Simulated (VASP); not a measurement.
# NiO (F-43m) in VASP: settings compared

Aim: see how the results for NiO move with the level of theory and the settings. Levels: r2SCANh, r2SCAN50. Tasks: single point.

All numbers are computed with VASP 6.6.1; they aren't measurements. Logs are shortened: lines on timing, memory, paths and dates and some standing lists are left out, and cuts for length are marked.

## Step 1: The cell of the first run

Symmetry: F-43m, No. 216, cubic system. Conventional cell: a = 4.124 Å, b = 4.124 Å, c = 4.124 Å, α = 90.00°, β = 90.00°, γ = 90.00°. Within 2.4 Å of Ni (site symmetry -43m) lie 4 O at 1.79 Å. Within 2.4 Å of O (site symmetry -43m) lie 4 Ni at 1.79 Å.

## Step 2: Single point, r2SCANh, collinear spin, ferromagnetic start

POSCAR

```
NiO
1.0
    0.0000000000      2.0621708800      2.0621708800
    2.0621708800      0.0000000000      2.0621708800
    2.0621708800      2.0621708800      0.0000000000
Ni O
1 1
Direct
    0.0000000000      0.0000000000      0.0000000000
    0.7500000000      0.7500000000      0.7500000000
```

INCAR.step1

```
  ALGO = Normal
  EDIFF = 1E-5
  ENCUT = 520
  GGA = PE
  ISIF = 2
  ISMEAR = -1
  ISPIN = 2
  KPAR = 2
  LASPH = True
  LCHARG = False
  LMAXMIX = 4
  LORBIT = 11
  LREAL = False
  LWAVE = True
  MAGMOM = 1 0
  NBANDS = 19
  NELM = 150
  PREC = Accurate
  SIGMA = 0.05
```

INCAR.step2

```
  AEXX = 0.1
  ALGO = Normal
  EDIFF = 1E-6
  ENCUT = 520
  ISIF = 2
  ISMEAR = -1
  ISPIN = 2
  ISTART = 1
  KPAR = 2
  LASPH = True
  LCHARG = False
  LHFCALC = True
  LMAXMIX = 4
  LMIXTAU = True
  LORBIT = 11
  LREAL = False
  LWAVE = False
  MAGMOM = 1 0
  METAGGA = R2SCAN
  NBANDS = 19
  NELM = 150
  PREC = Accurate
  PRECFOCK = Normal
  SIGMA = 0.05
```

KPOINTS

```
k-points
0
Gamma
  6 6 6
```

Potentials or basis: VASP PAW PBE potentials, release 64 (Ni, O).

Launch:

```console
$ cat potpaw_PBE.64/Ni/POTCAR potpaw_PBE.64/O/POTCAR > POTCAR
$ cp INCAR.step1 INCAR
$ mpirun -np 2 vasp_std > vasp.out
$ cp INCAR.step2 INCAR
$ mpirun -np 2 vasp_std > vasp.out
```

OUTCAR:

```text
AEXX = 0.1
   EDIFF = 1E-6
   ENCUT = 520
   ISIF = 2
   ISMEAR = -1
   ISPIN = 2
   ISTART = 1
   LASPH = True
   LHFCALC = True
   LORBIT = 11
   LREAL = False
   METAGGA = R2SCAN
   NELM = 150
   PREC = Accurate
   PRECFOCK = Normal

 ion  position               nearest neighbor table
   1  0.000  0.000  0.000-   2 1.79   2 1.79   2 1.79   2 1.79
   2  0.750  0.750  0.750-   1 1.79   1 1.79   1 1.79   1 1.79

  LATTYP: Found a face centered cubic cell.
 ALAT       =     4.1243417600

  Lattice vectors:

 A1 = (   0.0000000000,   2.0621708800,   2.0621708800)
 A2 = (   2.0621708800,   0.0000000000,   2.0621708800)
 A3 = (   2.0621708800,   2.0621708800,   0.0000000000)

Analysis of symmetry for initial positions (statically):
=====================================================================
 Subroutine PRICEL returns:
 Original cell was already a primitive cell.

 Routine SETGRP: Setting up the symmetry group for a
 face centered cubic supercell.

 Subroutine GETGRP returns: Found 24 space group operations
 (whereof 24 operations were pure point group operations)
 out of a pool of 48 trial point group operations.

The static configuration has the point symmetry T_d .

Analysis of symmetry for dynamics (positions and initial velocities):
=====================================================================
 Subroutine PRICEL returns:
 Original cell was already a primitive cell.

 Routine SETGRP: Setting up the symmetry group for a
 face centered cubic supercell.

 Subroutine GETGRP returns: Found 24 space group operations
 (whereof 24 operations were pure point group operations)
 out of a pool of 48 trial point group operations.

The dynamic configuration has the point symmetry T_d .

Analysis of structural, dynamic, and magnetic symmetry:
=====================================================================
 Subroutine PRICEL returns:
 Original cell was already a primitive cell.

 Routine SETGRP: Setting up the symmetry group for a
 face centered cubic supercell.

 Subroutine GETGRP returns: Found 24 space group operations
 (whereof 24 operations were pure point group operations)
 out of a pool of 48 trial point group operations.

The overall configuration has the point symmetry T_d .

 Subroutine INISYM returns: Found 24 space group operations
 (whereof 24 operations are pure point group operations),
 and found     1 'primitive' translations

----------------------------------------------------------------------------------------

                                     Primitive cell

  volume of cell :      17.5390

  direct lattice vectors                    reciprocal lattice vectors
     0.000000000  2.062170880  2.062170880    -0.242462933  0.242462933  0.242462933
     2.062170880  0.000000000  2.062170880     0.242462933 -0.242462933  0.242462933
     2.062170880  2.062170880  0.000000000     0.242462933  0.242462933 -0.242462933

  length of vectors
     2.916350026  2.916350026  2.916350026     0.419958119  0.419958119  0.419958119

  position of ions in fractional coordinates (direct lattice)
     0.000000000  0.000000000  0.000000000
     0.750000000  0.750000000  0.750000000

  ion indices of the primitive-cell ions
   primitive index   ion index
                 1           1
                 2           2

----------------------------------------------------------------------------------------

 KPOINTS: k-points

Automatic generation of k-mesh.
 Grid dimensions read from file:
 generate k-points for:    6    6    6

 Generating k-lattice:

  Cartesian coordinates                     Fractional coordinates (reciprocal lattice)
    -0.040410489  0.040410489  0.040410489     0.166666667  0.000000000  0.000000000
     0.040410489 -0.040410489  0.040410489     0.000000000  0.166666667  0.000000000
     0.040410489  0.040410489 -0.040410489     0.000000000  0.000000000  0.166666667

  Length of vectors
     0.069993020  0.069993020  0.069993020

  Shift w.r.t. Gamma in fractional coordinates (k-lattice)
     0.000000000  0.000000000  0.000000000

 Subroutine IBZKPT returns following result:
 ===========================================

 Found     16 irreducible k-points:

 Following reciprocal coordinates:
            Coordinates               Weight
  0.000000  0.000000  0.000000      1.000000
  0.166667  0.000000  0.000000      8.000000
  0.333333  0.000000  0.000000      8.000000
  0.500000  0.000000  0.000000      4.000000
  0.166667  0.166667  0.000000      6.000000
  0.333333  0.166667  0.000000     24.000000
[... 8 lines left out ...]
 -0.333333  0.333333  0.166667     24.000000
 -0.333333  0.500000  0.166667     12.000000
   k-points           NKPTS =     16   k-points in BZ     NKDIM =    216   number of bands    NBANDS=     19
   number of dos      NEDOS =    301   number of ions     NIONS =      2
   total plane-waves  NPLWV =  13824
   dimension x,y,z NGX =    24 NGY =   24 NGZ =   24
   dimension x,y,z NGXF=    48 NGYF=   48 NGZF=   48
   ions per type =               1   1
   NGX,Y,Z   is equivalent  to a cutoff of  13.68, 13.68, 13.68 a.u.
   NGXF,Y,Z  is equivalent  to a cutoff of  27.36, 27.36, 27.36 a.u.
 SYSTEM =  unknown system
   PREC   = accura    normal or accurate (medium, high low for compatibility)
   ISTART =      1    job   : 0-new  1-cont  2-samecut
   ICHARG =      0    charge: 1-file 2-atom 10-const
   ISPIN  =      2    spin polarized calculation?
   LNONCOLLINEAR =      F non collinear calculations
   LSORBIT =      F    spin-orbit coupling
   LASPH  =      T    aspherical Exc in radial PAW
   ENCUT  =  520.0 eV  38.22 Ry    6.18 a.u.   5.42  5.42  5.42*2*pi/ulx,y,z
   NELM   =    150;   NELMIN=  2; NELMDL=  0     # of ELM steps
   EDIFF  = 0.1E-05   stopping-criterion for ELM
   LREAL  =      F    real-space projection
   EDIFFG = 0.1E-04   stopping-criterion for IOM
   NSW    =      0    number of steps for IOM
   IBRION =     -1    ionic relax: 0-MD 1-quasi-New 2-CG
   NFREE  =      0    steps in history (QN), initial steepest desc. (CG)
   ISIF   =      2    stress and relaxation
   ISYM   =      3    0-nonsym 1-usesym 2-fastsym
   POTIM  = 0.5000    time-step for ionic-motion
   TEBEG  =    0.0;   TEEND  =   0.0 temperature during run
   PSTRESS=    0.0 pullay stress
   NELECT =      16.0000    total number of electrons
   NUPDOWN=      -1.0000    fix difference up-down
   EMIN   =  10.00;   EMAX   =-10.00  energy-range for DOS
   EFERMI =   0.00;   METHOD = LEGACY
   ISMEAR =    -1;   SIGMA  =   0.05  broadening in eV -4-tet -1-fermi 0-gaus
   EFERMI_NEDOS =   21; number of points for ismear=-14 and -15
   IALGO  =     38    algorithm
   IMIX   =      1    mixing-type and parameters
     AMIX     =   0.40;   BMIX     =  1.00
     AMIX_MAG =   1.60;   BMIX_MAG =  1.00
  volume/ion in A,a.u.               =       8.77        59.18
  Fermi-wavevector in a.u.,A,eV,Ry     =   1.587743  3.000399 34.299301  2.520927
  Thomas-Fermi vector in A             =   2.686853
   LORBIT       =     11    0 simple, 1 ext, 2 COOP (PROOUT), +10 PAW based schemes
   METAGGA = R2SCAN    functional components
   LHFCALC =     T    Hartree Fock is set to
   PRECFOCK=normal    Normal, Fast or Accurate (Low or Medium for compatibility)
   ENCUT4O =  -1.0   cutoff for four orbital integrals eV
   NKREDX  =     1    reduce k-point grid by
   NKREDY  =     1    reduce k-point grid by
   NKREDZ  =     1    reduce k-point grid by
   AEXX    =    0.1000 exact exchange contribution
   HFSCREEN=    0.0000 screening length (either q_TF or 0.3 A-1)
   HFSCREENC=   0.0000 screening length for correlation (either q_TF or 0.3 A-1)
   ENCUTFOCK=  -1.0 apply spherical cutoff to Coloumb kernel
   IVDW    =     0    specifies the selected vdW correction
   LEPSILON=     F    determine dielectric tensor
   LRPA    =     F    only Hartree local field effects (RPA)
 spin polarized calculation
  energy-cutoff  :      520.00
  volume of cell :       17.54
 maximum number of plane-waves:       489
 NGX is ok and might be reduce to    24

 number of electron      15.9999989 magnetization       1.9990748

 Free energy of the ion-electron system (eV)
  ---------------------------------------------------
  ext. energy  EPLUGINS =         0.00000000
  ---------------------------------------------------
  free energy    TOTEN  =       -20.02831089 eV

  energy without entropy =      -20.02448935  energy(sigma->0) =      -20.02640012

 E-fermi :   9.4452     XC(G=0): -12.2786

 val. band max:        9.3587862954   @ k =  -0.3333   0.3333   0.1667
 cond. band min:       9.6154543110   @ k =  -0.3333   0.5000   0.1667
 fundamental gap:      0.2566680156
 Fermi energy:         9.4451890226

 spin component 1

 k-point     1 :       0.0000    0.0000    0.0000
  band No.  band energies     occupation
      1     -15.5710      1.00000
      2      -0.4472      1.00000
      3      -0.4471      1.00000
      4      -0.4471      1.00000
      5       4.3134      1.00000
      6       4.3134      1.00000
[... 11 lines left out ...]
     18      35.8811      0.00000
     19      35.8812      0.00000
[... 312 lines left out ...]
      2      -1.0583      1.00000
      3       0.5669      1.00000
      4       1.0172      1.00000
      5       3.2958      1.00000
      6       3.9396      1.00000
[... 11 lines left out ...]
     18      44.0085      0.00000
     19      44.5611      0.00000
 Fermi energy:         9.4451890226

 spin component 2

 k-point     1 :       0.0000    0.0000    0.0000
  band No.  band energies     occupation
      1     -14.7891      1.00000
      2       1.3904      1.00000
      3       1.3905      1.00000
      4       1.3905      1.00000
      5       5.6331      1.00000
      6       5.6332      1.00000
[... 11 lines left out ...]
     18      36.3183      0.00000
     19      36.3184      0.00000
[... 313 lines left out ...]
      3       1.5728      1.00000
      4       2.2594      1.00000
      5       6.2479      1.00000
      6       6.2564      1.00000
[... 11 lines left out ...]
     18      44.7048      0.00000
     19      44.8355      0.00000

------------------------ aborting loop because EDIFF is reached ----------------------------------------

  FORCE on cell =-STRESS in cart. coord.  units (eV):
  Direction    XX          YY          ZZ          XY          YZ          ZX
  --------------------------------------------------------------------------------------
  -------------------------------------------------------------------------------------
  Total        6.9012572      6.9012572      6.9012572      0.0000000      0.0000000      0.0000000
  in kB      630.4270621    630.4270621    630.4270621      0.0000000      0.0000000      0.0000000
  external PRESSURE =     630.4270621 kB  Pullay stress =       0.0000000 kB

 VOLUME and BASIS-vectors are now :
 -----------------------------------------------------------------------------
  energy-cutoff  :      520.00
  volume of cell :       17.54
      direct lattice vectors                 reciprocal lattice vectors
     0.000000000  2.062170880  2.062170880    -0.242462933  0.242462933  0.242462933
     2.062170880  0.000000000  2.062170880     0.242462933 -0.242462933  0.242462933
     2.062170880  2.062170880  0.000000000     0.242462933  0.242462933 -0.242462933

 POSITION                                       TOTAL-FORCE (eV/Angst)
 -----------------------------------------------------------------------------------
      0.00000      0.00000      0.00000        -0.000000     -0.000000     -0.000000
      3.09326      3.09326      3.09326         0.000000      0.000000      0.000000
 -----------------------------------------------------------------------------------
    total drift:                                0.000011     -0.000014     -0.000001

  FREE ENERGIE OF THE ION-ELECTRON SYSTEM (eV)
  ---------------------------------------------------
  free  energy   TOTEN  =       -20.0283108935 eV

  energy  without entropy=      -20.0244893479  energy(sigma->0) =      -20.02640012

 total charge

# of ion       s       p       d       tot
------------------------------------------
    1        0.507   0.799   8.422   9.727
    2        1.566   3.621   0.000   5.188
--------------------------------------------------
tot          2.073   4.420   8.422  14.915

 magnetization (x)

# of ion       s       p       d       tot
------------------------------------------
    1       -0.006   0.052   1.563   1.609
    2        0.022   0.353   0.000   0.375
--------------------------------------------------
tot          0.016   0.405   1.563   1.983
```

It took 19 min on 2 MPI ranks of AMD EPYC 9R45 (Zen 5), shared host; peak memory 0.14 GiB.

What came out:

```
Free energy                                           : -20.0283 eV
Pressure                                              : 63.0 GPa
Band gap on the k mesh                                : zero (filled and empty bands overlap)
Net moment                                            : 2.00 μB per cell
Site moments                                          : Ni +1.61; O +0.38 μB
Valence electrons inside the program's atomic spheres : Ni 9.73; O 5.19
```

Levels at points of the mesh, in eV from the Fermi level:
Spin up:
| k point | band 6 | band 7 | band 8 | band 9 | band 10 | band 11 | band 12 | band 13 |
| --- | --- | --- | --- | --- | --- | --- | --- | --- |
| (0.00, 0.00, 0.00) | -5.13 | -1.18 | -1.18 | -1.18 | 0.96 | 16.70 | 16.70 | 16.70 |
| (0.50, 0.00, 0.00) | -5.04 | -5.04 | -2.39 | -2.39 | 7.22 | 8.75 | 15.86 | 15.86 |
| (0.50, 0.50, 0.00) | -4.70 | -4.30 | -4.30 | -3.90 | 5.95 | 11.98 | 13.70 | 17.80 |
Spin down:
```tsv
k point	band 5	band 6	band 7	band 8	band 9	band 10
(0.00, 0.00, 0.00)	-3.81	-3.81	1.26	2.90	2.90	2.90
(0.50, 0.00, 0.00)	-3.29	-3.29	-1.39	1.36	1.36	7.65
(0.50, 0.50, 0.00)	-3.32	-3.09	-2.53	-0.30	-0.30	7.07
```

Caveat: the k points lie up to 0.44 Å⁻¹ apart, too coarse for converged energies and pressures of a metal; the PAW data sets were made with another functional, which shifts forces and pressure a little; a cell with one magnetic atom can't hold antiferromagnetic order, which such compounds often take.

## Step 3: Single point, r2SCAN50, collinear spin, ferromagnetic start

POSCAR is that of step 2.

INCAR.step1

```
SYSTEM = NiO
PREC     = Accurate       ! precision mode
ENCUT    = 520            ! plane-wave cutoff, eV
EDIFF    = 1E-5           ! SCF threshold, eV
ISMEAR   = -1             ! smearing method
SIGMA    = 0.05           ! smearing width, eV
LREAL    = .FALSE.        ! projectors in reciprocal space
LASPH    = .TRUE.         ! aspherical terms in the spheres
NELM     = 150            ! most SCF steps
ALGO     = Normal         ! electronic algorithm
ISIF     = 2              ! what is computed and relaxed
LWAVE    = .TRUE.         ! write WAVECAR
LCHARG   = .FALSE.        ! write CHGCAR
ISPIN    = 2              ! spin polarisation
MAGMOM   = 1 0            ! initial moments
LORBIT   = 11             ! projections on sites
LMAXMIX  = 4              ! l up to which the mixer works
NBANDS   = 19             ! bands
GGA      = PE             ! functional
KPAR     = 2
```

INCAR.step2

```
SYSTEM = NiO
PREC     = Accurate       ! precision mode
ENCUT    = 520            ! plane-wave cutoff, eV
EDIFF    = 1E-6           ! SCF threshold, eV
ISMEAR   = -1             ! smearing method
SIGMA    = 0.05           ! smearing width, eV
LREAL    = .FALSE.        ! projectors in reciprocal space
LASPH    = .TRUE.         ! aspherical terms in the spheres
NELM     = 150            ! most SCF steps
ALGO     = Normal         ! electronic algorithm
ISIF     = 2              ! what is computed and relaxed
LWAVE    = .FALSE.        ! write WAVECAR
LCHARG   = .FALSE.        ! write CHGCAR
ISPIN    = 2              ! spin polarisation
MAGMOM   = 1 0            ! initial moments
LORBIT   = 11             ! projections on sites
LMAXMIX  = 4              ! l up to which the mixer works
METAGGA  = R2SCAN         ! meta-GGA
LHFCALC  = .TRUE.         ! exact exchange
AEXX     = 0.5            ! exact-exchange fraction
LMIXTAU  = .TRUE.       
PRECFOCK = Normal       
NBANDS   = 19             ! bands
ISTART   = 1            
KPAR     = 2
```

KPOINTS

```
regular mesh
0
G
  6 6 6
  0 0 0
```

Potentials or basis: VASP PAW PBE potentials, release 64 (Ni, O).

Launch:

```console
$ cat potpaw_PBE.64/Ni/POTCAR potpaw_PBE.64/O/POTCAR > POTCAR
$ cp INCAR.step1 INCAR
$ mpirun -np 2 vasp_std > vasp.out
$ cp INCAR.step2 INCAR
$ mpirun -np 2 vasp_std > vasp.out
```

It took 33 min on 2 MPI ranks of AMD EPYC 9R45 (Zen 5), shared host; peak memory 0.14 GiB.

It converged, with:

- Free energy: -25.1762 eV
- Pressure: 58.3 GPa
- Band gap on the k mesh: zero (filled and empty bands overlap)
- Net moment: 2.00 μB per cell
- Site moments: Ni +1.76; O +0.28 μB
- Valence electrons inside the program's atomic spheres: Ni 9.68; O 5.26

Levels at points of the mesh, in eV from the Fermi level:
Spin up:
```csv
k point,band 7,band 8,band 9,band 10,band 11,band 12
"(0.00, 0.00, 0.00)",-6.08,-6.08,-6.08,1.15,17.10,17.10
"(0.50, 0.00, 0.00)",-11.75,-7.38,-7.38,7.47,9.31,16.17
"(0.50, 0.50, 0.00)",-9.83,-9.83,-9.68,5.63,12.05,14.72
```
Spin down:
| k point | band 3 | band 4 | band 5 | band 6 | band 7 | band 8 | band 9 | band 10 | band 11 | band 12 |
| --- | --- | --- | --- | --- | --- | --- | --- | --- | --- | --- |
| (0.00, 0.00, 0.00) | -11.71 | -11.71 | -10.09 | -10.09 | 0.81 | 4.09 | 4.09 | 4.09 | 17.39 | 17.39 |
| (0.50, 0.00, 0.00) | -12.15 | -12.15 | -8.76 | -8.76 | -2.94 | 2.17 | 2.17 | 7.80 | 10.19 | 16.69 |
| (0.50, 0.50, 0.00) | -10.86 | -10.86 | -9.65 | -8.03 | -5.60 | -0.67 | -0.67 | 7.92 | 12.38 | 15.61 |

Caveat: the k points lie up to 0.44 Å⁻¹ apart, too coarse for converged energies and pressures of a metal; the PAW data sets were made with another functional, which shifts forces and pressure a little; a cell with one magnetic atom can't hold antiferromagnetic order, which such compounds often take.

The gap in the log of VASP goes by the Fermi energy; the results here count the filled bands.